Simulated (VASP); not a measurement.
# Hf in VASP: further runs, part 3 of 3

VASP 6.6.1. Earlier steps stand in the parts before.

## (6) Electric field gradients, PBE (z stretched by -1.5 % at fixed volume)

INCAR reads:

```
PREC = Accurate
ENCUT = 520
EDIFF = 1E-8
ISMEAR = -1
SIGMA = 0.08
LREAL = F
LASPH = T
NELM = 60
ALGO = Normal
ISIF = 2
LWAVE = F
LCHARG = F
GGA = PE
LEFG = T
NBANDS = 11
```

KPOINTS reads:

```
regular mesh
0
Gamma
  16 16 16
```

POSCAR reads:

```
Hf
1.0
   -1.7870523684      1.7870523684      1.7469948518
    1.7870523684     -1.7870523684      1.7469948518
    1.7870523684      1.7870523684     -1.7469948518
Hf
1
Direct
    0.0000000000      0.0000000000      0.0000000000
```

Potentials or basis: VASP PAW PBE potentials, release 64 (Hf_pv).

Launch:

```console
> cat potpaw_PBE.64/Hf_pv/POTCAR > POTCAR
> mpirun -np 1 vasp_std > vasp.out
```

OUTCAR:

```text
PREC = Accurate
   ENCUT = 520
   EDIFF = 1E-8
   ISMEAR = -1
   LREAL = F
   LASPH = T
   NELM = 60
   ISIF = 2
   GGA = PE

 ion  position               nearest neighbor table
   1  0.000  0.000  0.000-

  LATTYP: Found a body centered tetragonal cell.
 ALAT       =     3.5741047368
 C/A-ratio  =     0.9775845872

  Lattice vectors:

 A1 = (  -1.7870523684,   1.7870523684,   1.7469948518)
 A2 = (   1.7870523684,  -1.7870523684,   1.7469948518)
 A3 = (   1.7870523684,   1.7870523684,  -1.7469948518)

Analysis of symmetry for initial positions (statically):
=====================================================================
 Subroutine PRICEL returns:
 Original cell was already a primitive cell.

 Routine SETGRP: Setting up the symmetry group for a
 body centered tetragonal supercell.

 Subroutine GETGRP returns: Found 16 space group operations
 (whereof 16 operations were pure point group operations)
 out of a pool of 16 trial point group operations.

The static configuration has the point symmetry D_4h.

Analysis of symmetry for dynamics (positions and initial velocities):
=====================================================================
 Subroutine PRICEL returns:
 Original cell was already a primitive cell.

 Routine SETGRP: Setting up the symmetry group for a
 body centered tetragonal supercell.

 Subroutine GETGRP returns: Found 16 space group operations
 (whereof 16 operations were pure point group operations)
 out of a pool of 16 trial point group operations.

The dynamic configuration has the point symmetry D_4h.

 Subroutine INISYM returns: Found 16 space group operations
 (whereof 16 operations are pure point group operations),
 and found     1 'primitive' translations

----------------------------------------------------------------------------------------

                                     Primitive cell

  volume of cell :      22.3165

  direct lattice vectors                    reciprocal lattice vectors
    -1.787052368  1.787052368  1.746994852     0.000000000  0.279790346  0.286205766
     1.787052368 -1.787052368  1.746994852     0.279790346  0.000000000  0.286205766
     1.787052368  1.787052368 -1.746994852     0.279790346  0.279790346  0.000000000

  length of vectors
     3.072312378  3.072312378  3.072312378     0.400245397  0.400245397  0.395683302

  position of ions in fractional coordinates (direct lattice)
     0.000000000  0.000000000  0.000000000

  ion indices of the primitive-cell ions
   primitive index   ion index
                 1           1

----------------------------------------------------------------------------------------

 KPOINTS: regular mesh

Automatic generation of k-mesh.
 Grid dimensions read from file:
 generate k-points for:   16   16   16

 Generating k-lattice:

  Cartesian coordinates                     Fractional coordinates (reciprocal lattice)
[... 65 lines left out ...]
   NFREE  =      0    steps in history (QN), initial steepest desc. (CG)
   ISIF   =      2    stress and relaxation
   ISYM   =      2    0-nonsym 1-usesym 2-fastsym
   POTIM  = 0.5000    time-step for ionic-motion
   TEBEG  =    0.0;   TEEND  =   0.0 temperature during run
   PSTRESS=    0.0 pullay stress
   NELECT =      10.0000    total number of electrons
   NUPDOWN=      -1.0000    fix difference up-down
   EMIN   =  10.00;   EMAX   =-10.00  energy-range for DOS
   EFERMI =   0.00;   METHOD = LEGACY
   ISMEAR =    -1;   SIGMA  =   0.08  broadening in eV -4-tet -1-fermi 0-gaus
   EFERMI_NEDOS =   21; number of points for ismear=-14 and -15
   IALGO  =     38    algorithm
   IMIX   =      4    mixing-type and parameters
     AMIX     =   0.40;   BMIX     =  1.00
     AMIX_MAG =   1.60;   BMIX_MAG =  1.00
  volume/ion in A,a.u.               =      22.32       150.60
  Fermi-wavevector in a.u.,A,eV,Ry     =   1.252755  2.367363 21.352913  1.569395
  Thomas-Fermi vector in A             =   2.386640
   LORBIT       =      0    0 simple, 1 ext, 2 COOP (PROOUT), +10 PAW based schemes
   GGA     = PE    functional components
   LHFCALC =     F    Hartree Fock is set to
   AEXX    =    0.0000 exact exchange contribution
   IVDW    =     0    specifies the selected vdW correction
   LEPSILON=     F    determine dielectric tensor
   LRPA    =     F    only Hartree local field effects (RPA)
 non-spin polarized calculation
  energy-cutoff  :      520.00
  volume of cell :       22.32
 maximum number of plane-waves:       615
   NGX = 11   NGY = 11   NGZ = 11

 number of electron      10.0000001 magnetization

 Free energy of the ion-electron system (eV)
  ---------------------------------------------------
  ext. energy  EPLUGINS =         0.00000000
  ---------------------------------------------------
  free energy    TOTEN  =        -9.76454740 eV

  energy without entropy =       -9.72401793  energy(sigma->0) =       -9.74428267

 E-fermi :   4.5917     XC(G=0): -11.2945

 val. band max:        4.5827401237   @ k =   0.2500   0.2500   0.0000
 cond. band min:       4.5948814623   @ k =   0.4375   0.1875   0.0625
 fundamental gap:      0.0121413386
 Fermi energy:         4.5917341923

 k-point     1 :       0.0000    0.0000    0.0000
  band No.  band energies     occupation
      1     -25.2327      2.00000
      2     -25.2327      2.00000
      3     -25.2307      2.00000
      4      -2.4526      2.00000
      5       5.9580      0.00000
      6       6.2135      0.00000
      7       6.2135      0.00000
      8       8.7294      0.00000
      9       9.0840      0.00000
     10      17.7714      0.00000
     11      17.7714      0.00000
[... 309 lines left out ...]
 k-point    24 :      -0.0625    0.0625    0.0000
  band No.  band energies     occupation
      1     -25.2664      2.00000
      2     -25.2408      2.00000
      3     -25.2325      2.00000
      4      -2.3096      2.00000
      5       5.9266      0.00000
      6       6.1160      0.00000
      7       6.3546      0.00000
      8       8.5641      0.00000
      9       9.0731      0.00000
     10      17.8671      0.00000
     11      17.9140      0.00000

 [... further k-points ...]
[... 5 lines left out ...]
  --------------------------------------------------------------------------------------
  -------------------------------------------------------------------------------------
  Total        0.0057783      0.0057783     -0.1374341      0.0000000     -0.0000000      0.0000000
  in kB        0.4148443      0.4148443     -9.8668563      0.0000000     -0.0000000      0.0000000
  external PRESSURE =      -3.0123893 kB  Pullay stress =       0.0000000 kB

 VOLUME and BASIS-vectors are now :
 -----------------------------------------------------------------------------
  energy-cutoff  :      520.00
  volume of cell :       22.32
      direct lattice vectors                 reciprocal lattice vectors
    -1.787052368  1.787052368  1.746994852     0.000000000  0.279790346  0.286205766
     1.787052368 -1.787052368  1.746994852     0.279790346  0.000000000  0.286205766
     1.787052368  1.787052368 -1.746994852     0.279790346  0.279790346  0.000000000

 POSITION                                       TOTAL-FORCE (eV/Angst)
 -----------------------------------------------------------------------------------
      0.00000      0.00000      0.00000        -0.000000      0.000000      0.000000
 -----------------------------------------------------------------------------------
    total drift:                                0.000000      0.000000      0.000000

  FREE ENERGIE OF THE ION-ELECTRON SYSTEM (eV)
  ---------------------------------------------------
  free  energy   TOTEN  =        -9.7645474040 eV

  energy  without entropy=       -9.7240179341  energy(sigma->0) =       -9.74428267

 Electric field gradients (V/A^2)
---------------------------------------------------------------------
 ion       V_xx      V_yy      V_zz      V_xy      V_xz      V_yz
---------------------------------------------------------------------
   1      -0.650    -0.650     1.300    -0.000    -0.000    -0.000
---------------------------------------------------------------------

 Electric field gradients after diagonalization (V/A^2)
 (convention: |V_zz| > |V_xx| > |V_yy|)
----------------------------------------------------------------------
 ion       V_xx      V_yy      V_zz     asymmetry (V_yy - V_xx)/ V_zz
----------------------------------------------------------------------
   1      -0.651    -0.650     1.300       0.001
----------------------------------------------------------------------

           NMR quadrupolar parameters

 Cq : quadrupolar parameter    Cq=e*Q*V_zz/h
 eta: asymmetry parameters     (V_yy - V_xx)/ V_zz
 Q  : nuclear electric quadrupole moment in mb (millibarn)
----------------------------------------------------------------------
 ion       Cq(MHz)       eta       Q (mb)
----------------------------------------------------------------------
   1       0.003       0.001       1.000
----------------------------------------------------------------------
```

Wall time 88 s (1 thread of Intel Xeon 6975P-C, shared host); peak memory 0.21 GiB.

Results:

* Free energy: -9.7645 eV
* Pressure: -0.3 GPa
* Band gap on the k mesh: zero (band 5 reaches 6.10 eV, above the bottom of band 6 at 3.85 eV)

Electric field gradients, principal values (V/Å²):
```csv
atom,least,middle,greatest (by size)
1 Hf,-0.650,-0.651,1.300
```

Caveat: without QUAD_EFG the Cq values of the log hold for a quadrupole moment of 1 mb, not for the nuclei; spin-orbit coupling is left out, which moves the levels of the heavy elements.

## (7) The runs side by side

```tsv
cell	gap on the mesh (eV)	pressure (GPa)
a = 3.010 Å, angles 109.5°, 1 atom	none	6.4
a = 3.072 Å, angles 109.5°, 1 atom	none	-0.3
a = 3.092 Å, angles 109.5°, 1 atom	none	-2.2
a = 3.132 Å, angles 109.5°, 1 atom	none	-5.6
a = 3.072 Å, angles 108.9, 108.9, 110.7°, 1 atom	none	-0.3
```

Alike in all rows: task electric field gradients; level PBE; potentials or basis VASP PAW PBE potentials, release 64 (Hf_pv); no spin polarisation; k mesh 16 × 16 × 16; cutoff (eV) 520; smearing fermi-dirac 0.08 eV.

Caveats: spin-orbit coupling is left out, which moves the levels of the heavy elements.

Absolute energies hang on the potentials; compare differences alone.
